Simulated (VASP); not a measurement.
# Cu (Im-3m) in VASP: further runs

Runs on Cu. Level: PBE. Tasks: relaxation of cell and atoms.

All numbers are computed with VASP 6.6.1; they aren't measurements. Logs are shortened: lines on timing, memory, paths and dates and some standing lists are left out, and cuts for length are marked.

### Step 1. The cell of the first run

Symmetry: Im-3m, No. 229, cubic system. Conventional cell: a = 2.882 Å, b = 2.882 Å, c = 2.882 Å, α = 90.00°, β = 90.00°, γ = 90.00°. Within 3.3 Å of Cu (site symmetry m-3m) lie 14 Cu at 2.50 to 2.88 Å.

The cell was generated, and may not be a known phase.

### Step 2. Relaxation of cell and atoms, PBE

The input, INCAR:

```
PREC     = Accurate       # precision mode
ENCUT    = 600            # plane-wave cutoff, eV
EDIFF    = 1E-7           # SCF threshold, eV
ISMEAR   = 0              # smearing method
SIGMA    = 0.1            # smearing width, eV
LREAL    = F              # projectors in reciprocal space
LASPH    = T              # aspherical terms in the spheres
NELM     = 100            # most SCF steps
ALGO     = Normal         # electronic algorithm
ISIF     = 3              # what is computed and relaxed
LWAVE    = F              # write WAVECAR
LCHARG   = F              # write CHGCAR
GGA      = PE             # functional
IBRION   = 2              # ionic algorithm
NSW      = 100            # ionic steps
EDIFFG   = -0.01          # ionic threshold
```

The input, KPOINTS:

```
regular mesh
0
Gamma
  26 26 26
```

The input, POSCAR:

```
Cu
1.0
   -1.4412011606      1.4412011606      1.4412011606
    1.4412011606     -1.4412011606      1.4412011606
    1.4412011606      1.4412011606     -1.4412011606
Cu
1
Direct
    0.0000000000      0.0000000000      0.0000000000
```

Potentials or basis: VASP PAW PBE potentials, release 64 (Cu).

Started as:

```console
$ cat potpaw_PBE.64/Cu/POTCAR > POTCAR
$ mpirun -np 1 vasp_std > vasp.out
```

OUTCAR:

```text
PREC = Accurate
   ENCUT = 600
   EDIFF = 1E-7
   ISMEAR = 0
   LREAL = F
   LASPH = T
   NELM = 100
   ISIF = 3
   GGA = PE
   IBRION = 2
   NSW = 100
   EDIFFG = -0.01

 ion  position               nearest neighbor table
   1  0.000  0.000  0.000-

  LATTYP: Found a body centered cubic cell.
 ALAT       =     2.8824023212

  Lattice vectors:

 A1 = (  -1.4412011606,   1.4412011606,   1.4412011606)
 A2 = (   1.4412011606,  -1.4412011606,   1.4412011606)
 A3 = (   1.4412011606,   1.4412011606,  -1.4412011606)

Analysis of symmetry for initial positions (statically):
=====================================================================
 Subroutine PRICEL returns:
 Original cell was already a primitive cell.

 Routine SETGRP: Setting up the symmetry group for a
 body centered cubic supercell.

 Subroutine GETGRP returns: Found 48 space group operations
 (whereof 48 operations were pure point group operations)
 out of a pool of 48 trial point group operations.

The static configuration has the point symmetry O_h .

Analysis of symmetry for dynamics (positions and initial velocities):
=====================================================================
 Subroutine PRICEL returns:
 Original cell was already a primitive cell.

 Routine SETGRP: Setting up the symmetry group for a
 body centered cubic supercell.

 Subroutine GETGRP returns: Found 48 space group operations
 (whereof 48 operations were pure point group operations)
 out of a pool of 48 trial point group operations.

The dynamic configuration has the point symmetry O_h .

 Subroutine INISYM returns: Found 48 space group operations
 (whereof 48 operations are pure point group operations),
 and found     1 'primitive' translations

----------------------------------------------------------------------------------------

                                     Primitive cell

  volume of cell :      11.9738

  direct lattice vectors                    reciprocal lattice vectors
    -1.441201161  1.441201161  1.441201161     0.000000000  0.346932832  0.346932832
     1.441201161 -1.441201161  1.441201161     0.346932832  0.000000000  0.346932832
     1.441201161  1.441201161 -1.441201161     0.346932832  0.346932832  0.000000000

  length of vectors
     2.496233634  2.496233634  2.496233634     0.490637116  0.490637116  0.490637116

  position of ions in fractional coordinates (direct lattice)
     0.000000000  0.000000000  0.000000000

  ion indices of the primitive-cell ions
   primitive index   ion index
                 1           1

----------------------------------------------------------------------------------------

 KPOINTS: regular mesh

Automatic generation of k-mesh.
 Grid dimensions read from file:
 generate k-points for:   26   26   26

 Generating k-lattice:

  Cartesian coordinates                     Fractional coordinates (reciprocal lattice)
     0.000000000  0.013343570  0.013343570     0.038461538  0.000000000  0.000000000
     0.013343570  0.000000000  0.013343570     0.000000000  0.038461538  0.000000000
     0.013343570  0.013343570  0.000000000     0.000000000  0.000000000  0.038461538

  Length of vectors
     0.018870658  0.018870658  0.018870658

  Shift w.r.t. Gamma in fractional coordinates (k-lattice)
     0.000000000  0.000000000  0.000000000

 Subroutine IBZKPT returns following result:
 ===========================================

 Found    511 irreducible k-points:

 Following reciprocal coordinates:
            Coordinates               Weight
  0.000000  0.000000  0.000000      1.000000
  0.038462  0.000000  0.000000     12.000000
  0.076923  0.000000  0.000000     12.000000
  0.115385  0.000000  0.000000     12.000000
  0.153846  0.000000  0.000000     12.000000
  0.192308  0.000000  0.000000     12.000000
[... 16 lines left out ...]
  0.346154  0.038462 -0.000000     48.000000
  0.384615  0.038462  0.000000     48.000000
 [... further k-points ...]
   k-points           NKPTS =    511   k-points in BZ     NKDIM =    511   number of bands    NBANDS=      9
   number of dos      NEDOS =    301   number of ions     NIONS =      1
   total plane-waves  NPLWV =   8000
   dimension x,y,z NGX =    20 NGY =   20 NGZ =   20
   dimension x,y,z NGXF=    40 NGYF=   40 NGZF=   40
   ions per type =               1
   NGX,Y,Z   is equivalent  to a cutoff of  13.32, 13.32, 13.32 a.u.
   NGXF,Y,Z  is equivalent  to a cutoff of  26.64, 26.64, 26.64 a.u.
 SYSTEM =  unknown system
   PREC   = accura    normal or accurate (medium, high low for compatibility)
   ISTART =      0    job   : 0-new  1-cont  2-samecut
   ICHARG =      2    charge: 1-file 2-atom 10-const
   ISPIN  =      1    spin polarized calculation?
   LNONCOLLINEAR =      F non collinear calculations
   LSORBIT =      F    spin-orbit coupling
   LASPH  =      T    aspherical Exc in radial PAW
   ENCUT  =  600.0 eV  44.10 Ry    6.64 a.u.   4.99  4.99  4.99*2*pi/ulx,y,z
   NELM   =    100;   NELMIN=  2; NELMDL= -5     # of ELM steps
   EDIFF  = 0.1E-06   stopping-criterion for ELM
   LREAL  =      F    real-space projection
   EDIFFG = -.1E-01   stopping-criterion for IOM
   NSW    =    100    number of steps for IOM
   IBRION =      2    ionic relax: 0-MD 1-quasi-New 2-CG
   NFREE  =      1    steps in history (QN), initial steepest desc. (CG)
   ISIF   =      3    stress and relaxation
   ISYM   =      2    0-nonsym 1-usesym 2-fastsym
   POTIM  = 0.5000    time-step for ionic-motion
   TEBEG  =    0.0;   TEEND  =   0.0 temperature during run
   PSTRESS=    0.0 pullay stress
   NELECT =      11.0000    total number of electrons
   NUPDOWN=      -1.0000    fix difference up-down
   EMIN   =  10.00;   EMAX   =-10.00  energy-range for DOS
   EFERMI =   0.00;   METHOD = LEGACY
   ISMEAR =     0;   SIGMA  =   0.10  broadening in eV -4-tet -1-fermi 0-gaus
   EFERMI_NEDOS =   21; number of points for ismear=-14 and -15
   IALGO  =     38    algorithm
   IMIX   =      4    mixing-type and parameters
     AMIX     =   0.40;   BMIX     =  1.00
     AMIX_MAG =   1.60;   BMIX_MAG =  1.00
  volume/ion in A,a.u.               =      11.97        80.80
  Fermi-wavevector in a.u.,A,eV,Ry     =   1.591455  3.007415 34.459886  2.532730
  Thomas-Fermi vector in A             =   2.689993
   LORBIT       =      0    0 simple, 1 ext, 2 COOP (PROOUT), +10 PAW based schemes
   GGA     = PE    functional components
   LHFCALC =     F    Hartree Fock is set to
   AEXX    =    0.0000 exact exchange contribution
   IVDW    =     0    specifies the selected vdW correction
   LEPSILON=     F    determine dielectric tensor
   LRPA    =     F    only Hartree local field effects (RPA)
 conjugate gradient relaxation of ions
 non-spin polarized calculation
 Gauss-broadening in eV      SIGMA  =   0.10
  energy-cutoff  :      600.00
  volume of cell :       11.97
 maximum number of plane-waves:       418
   NGX =  9   NGY =  9   NGZ =  9

--------------------------------------- Ionic step        1  -------------------------------------------

 number of electron      11.0000002 magnetization

 Free energy of the ion-electron system (eV)
  ---------------------------------------------------
  ext. energy  EPLUGINS =         0.00000000
  ---------------------------------------------------
  free energy    TOTEN  =        -3.69205856 eV

  energy without entropy =       -3.68963912  energy(sigma->0) =       -3.69084884

------------------------ aborting loop because EDIFF is reached ----------------------------------------

  FORCE on cell =-STRESS in cart. coord.  units (eV):
  Direction    XX          YY          ZZ          XY          YZ          ZX
  --------------------------------------------------------------------------------------
  -------------------------------------------------------------------------------------
  Total        0.0700170      0.0700170      0.0700170      0.0000000     -0.0000000      0.0000000
  in kB        9.3687218      9.3687218      9.3687218      0.0000000     -0.0000000      0.0000000
  external PRESSURE =       9.3687218 kB  Pullay stress =       0.0000000 kB
[... 55 lines left out ...]
  energy  without entropy=       -3.6897685573  energy(sigma->0) =       -3.69099713

--------------------------------------- Ionic step        3  -------------------------------------------

 number of electron      11.0000005 magnetization

 Free energy of the ion-electron system (eV)
  ---------------------------------------------------
  ext. energy  EPLUGINS =         0.00000000
  ---------------------------------------------------
  free energy    TOTEN  =        -3.69228641 eV

  energy without entropy =       -3.68984287  energy(sigma->0) =       -3.69106464

 E-fermi :   7.3377     XC(G=0): -12.6098

 val. band max:        7.3323306918   @ k =   0.1923   0.1923   0.1154
 cond. band min:       7.3427132990   @ k =  -0.3077   0.4615   0.0769
 fundamental gap:      0.0103826072
 Fermi energy:         7.3376652168

 k-point     1 :       0.0000    0.0000    0.0000
  band No.  band energies     occupation
      1      -1.8556      2.00000
      2       4.2942      2.00000
      3       4.2942      2.00000
      4       4.2942      2.00000
      5       5.2753      2.00000
      6       5.2753      2.00000
      7      32.2001      0.00000
      8      32.2001      0.00000
      9      32.2001      0.00000
[... 265 lines left out ...]
 k-point    24 :       0.3846    0.0385    0.0000
  band No.  band energies     occupation
      1       2.2685      2.00000
      2       3.6694      2.00000
      3       5.1001      2.00000
      4       5.2722      2.00000
      5       5.4958      2.00000
      6       6.0107      2.00000
      7      13.7970      0.00000
      8      24.4325      0.00000
      9      25.0939      0.00000

 [... further k-points ...]
[... 5 lines left out ...]
  --------------------------------------------------------------------------------------
  -------------------------------------------------------------------------------------
  Total        0.0013940      0.0013940      0.0013940      0.0000000     -0.0000000      0.0000000
  in kB        0.1852961      0.1852961      0.1852961      0.0000000     -0.0000000      0.0000000
  external PRESSURE =       0.1852961 kB  Pullay stress =       0.0000000 kB
[... 16 lines left out ...]
  FREE ENERGIE OF THE ION-ELECTRON SYSTEM (eV)
  ---------------------------------------------------
  free  energy   TOTEN  =        -3.6922864091 eV

  energy  without entropy=       -3.6898428734  energy(sigma->0) =       -3.69106464

 reached required accuracy - stopping structural energy minimisation
```

It took 54 s on 1 thread of Intel Xeon 6975P-C (Granite Rapids), shared host; peak memory 0.19 GiB.

What came out:

| Item | Value |
| --- | --- |
| Free energy | -3.6923 eV |
| Relaxed volume | 12.05 Å³/atom |
| Relaxed cell | a = 2.502 Å, b = 2.502 Å, c = 2.502 Å, α = 109.47°, β = 109.47°, γ = 109.47° |
| Space group after relaxing (to 0.1 Å) | Im-3m (No. 229) |
| Energy gained by relaxing | 0.2 meV/atom |
| Ionic steps | 3 |
| Pressure after relaxing | 0.0 GPa |
| Band gap on the k mesh | zero (an odd number of electrons rules out a gap without spin polarisation) |

The path:
```csv
step,energy change (eV),largest force (eV/Å),pressure (GPa),volume (Å³)
1,0.0000,0.0000,0.94,11.97
2,-0.0002,0.0000,-0.45,12.10
3,-0.0002,0.0000,0.02,12.05
```

Final structure:
```
CELL_PARAMETERS angstrom
-1.44438 1.44438 1.44438
1.44438 -1.44438 1.44438
1.44438 1.44438 -1.44438
ATOMIC_POSITIONS crystal
Cu 0.00000 0.00000 0.00000
```

### Step 3. Relaxation of cell and atoms, PBE

This run uses another cell than the first one, of 12.00 Å³/atom.

The input, INCAR:

```
SYSTEM = Cu
ALGO = Fast ; EDIFF = 1E-6
EDIFFG = -0.001 ; ENCUT = 600
GGA = PE ; IBRION = 2
ISIF = 3 ; ISMEAR = -1
LASPH = .TRUE. ; LCHARG = .FALSE.
LREAL = .FALSE. ; LWAVE = .FALSE.
NELM = 80 ; NSW = 80
PREC = Accurate ; SIGMA = 0.15
```

The input, KPOINTS:

```
k-points
0
G
  28 28 28
  0 0 0
```

The input, POSCAR:

```
Cu
1.0
   -1.4422942376      1.4422942376      1.4422942376
    1.4422942376     -1.4422942376      1.4422942376
    1.4422942376      1.4422942376     -1.4422942376
Cu
1
Direct
    0.0000000000      0.0000000000      0.0000000000
```

Potentials or basis: VASP PAW PBE potentials, release 64 (Cu).

Started as:

```console
$ cat potpaw_PBE.64/Cu/POTCAR > POTCAR
$ mpirun -np 1 vasp_std > vasp.out
```

OUTCAR:

```text
SYSTEM = Cu
   EDIFF = 1E-6
   EDIFFG = -0.001
   ENCUT = 600
   GGA = PE
   IBRION = 2
   ISIF = 3
   ISMEAR = -1
   LASPH = .TRUE.
   LREAL = .FALSE.
   NELM = 80
   NSW = 80
   PREC = Accurate

 ion  position               nearest neighbor table
   1  0.000  0.000  0.000-

  LATTYP: Found a body centered cubic cell.
 ALAT       =     2.8845884752

  Lattice vectors:

 A1 = (  -1.4422942376,   1.4422942376,   1.4422942376)
 A2 = (   1.4422942376,  -1.4422942376,   1.4422942376)
 A3 = (   1.4422942376,   1.4422942376,  -1.4422942376)

Analysis of symmetry for initial positions (statically):
=====================================================================
 Subroutine PRICEL returns:
 Original cell was already a primitive cell.

 Routine SETGRP: Setting up the symmetry group for a
 body centered cubic supercell.

 Subroutine GETGRP returns: Found 48 space group operations
 (whereof 48 operations were pure point group operations)
 out of a pool of 48 trial point group operations.

The static configuration has the point symmetry O_h .

Analysis of symmetry for dynamics (positions and initial velocities):
=====================================================================
 Subroutine PRICEL returns:
[... 260 lines left out ...]

--------------------------------------- Ionic step        9  -------------------------------------------

 number of electron      11.0000005 magnetization

------------------------ aborting loop because EDIFF is reached ----------------------------------------
[... 65 lines left out ...]
--------------------------------------- Ionic step       11  -------------------------------------------

 number of electron      11.0000005 magnetization

 Free energy of the ion-electron system (eV)
  ---------------------------------------------------
  ext. energy  EPLUGINS =         0.00000000
  ---------------------------------------------------
  free energy    TOTEN  =        -3.70439635 eV

  energy without entropy =       -3.68053446  energy(sigma->0) =       -3.69246540

 E-fermi :   7.3274     XC(G=0): -12.6056

 val. band max:        7.3269167529   @ k =   0.2143   0.1786   0.1071
 cond. band min:       7.3305216217   @ k =  -0.3214   0.4643   0.0714
 fundamental gap:      0.0036048688
 Fermi energy:         7.3273689379

 k-point     1 :       0.0000    0.0000    0.0000
  band No.  band energies     occupation
      1      -1.8591      2.00000
      2       4.2865      2.00000
      3       4.2865      2.00000
      4       4.2865      2.00000
      5       5.2664      2.00000
      6       5.2664      2.00000
      7      32.1836      0.00000
      8      32.1836      0.00000
      9      32.1836      0.00000
[... 265 lines left out ...]
 k-point    24 :       0.3214    0.0357    0.0000
  band No.  band energies     occupation
      1       1.7173      2.00000
      2       3.7585      2.00000
      3       4.5035      2.00000
      4       5.1685      2.00000
      5       5.3508      2.00000
      6       5.5808      1.99998
      7      16.4455      0.00000
      8      25.2371      0.00000
      9      25.9285      0.00000

 [... further k-points ...]
[... 5 lines left out ...]
  --------------------------------------------------------------------------------------
  -------------------------------------------------------------------------------------
  Total        0.0009590      0.0009590      0.0009590     -0.0000000      0.0000000      0.0000000
  in kB        0.1273783      0.1273783      0.1273783     -0.0000000      0.0000000      0.0000000
  external PRESSURE =       0.1273783 kB  Pullay stress =       0.0000000 kB
[... 16 lines left out ...]
  FREE ENERGIE OF THE ION-ELECTRON SYSTEM (eV)
  ---------------------------------------------------
  free  energy   TOTEN  =        -3.7043963464 eV

  energy  without entropy=       -3.6805344602  energy(sigma->0) =       -3.69246540

 reached required accuracy - stopping structural energy minimisation
```

CONTCAR:

```text
Cu
   1.00000000000000
    -1.4447484859049835    1.4447484859049835    1.4447484859049835
     1.4447484859049835   -1.4447484859049835    1.4447484859049835
     1.4447484859049835    1.4447484859049835   -1.4447484859049835
  Cu
     1
Direct
     0.0000000000000000    1.0000000000000000    1.0000000000000000

  0.00000000E+00  0.00000000E+00  0.00000000E+00
```

Wall time 2.1 min (1 thread of Intel Xeon 6975P-C (Granite Rapids), shared host); peak memory 0.22 GiB.

What came out:

```
Free energy                           : -3.7044 eV
Relaxed volume                        : 12.06 Å³/atom
Relaxed cell                          : a = 2.502 Å, b = 2.502 Å, c = 2.502 Å, α = 109.47°, β = 109.47°, γ = 109.47°
Space group after relaxing (to 0.1 Å) : Im-3m (No. 229)
Energy gained by relaxing             : 0.1 meV/atom
Ionic steps                           : 11
Pressure after relaxing               : 0.0 GPa
Band gap on the k mesh                : zero (an odd number of electrons rules out a gap without spin polarisation)
```

Step by step:
```csv
step,energy change (eV),largest force (eV/Å),pressure (GPa),volume (Å³)
1,0.0000,0.0000,1.27,12.00
2,0.0002,0.0000,-1.30,12.17
3,-0.0001,0.0000,-0.05,12.07
4,-0.0001,0.0000,0.39,12.06
5,-0.0001,0.0000,-0.54,12.08
6,-0.0001,0.0000,-0.06,12.07
7,-0.0001,0.0000,0.72,12.07
8,-0.0001,0.0000,-0.76,12.07
9,-0.0001,0.0000,0.34,12.07
10,-0.0001,0.0000,-0.21,12.07
11,-0.0001,0.0000,0.01,12.06
```

Final structure:
```cif
data_structure
_symmetry_space_group_name_H-M 'P 1'
_symmetry_Int_Tables_number 1
_cell_length_a 2.5024
_cell_length_b 2.5024
_cell_length_c 2.5024
_cell_angle_alpha 109.471
_cell_angle_beta 109.471
_cell_angle_gamma 109.471
_cell_volume 12.06
loop_
_atom_site_label
_atom_site_type_symbol
_atom_site_fract_x
_atom_site_fract_y
_atom_site_fract_z
_atom_site_occupancy
Cu1 Cu 0.00000 0.00000 0.00000 1
```

Levels at points of the mesh, in eV from the Fermi level:
```
           k point  band 2  band 3  band 4  band 5  band 6  band 7  band 8  band 9
(0.00, 0.00, 0.00)   -3.04   -3.04   -3.04   -2.06   -2.06   24.86   24.86   24.86
(0.50, 0.00, 0.00)   -3.73   -2.10   -1.96   -1.36   -0.53    4.23   17.29   17.32
(0.50, 0.50, 0.50)   -4.51   -1.52   -1.52   -1.52    8.10    8.10    8.10   13.44
```
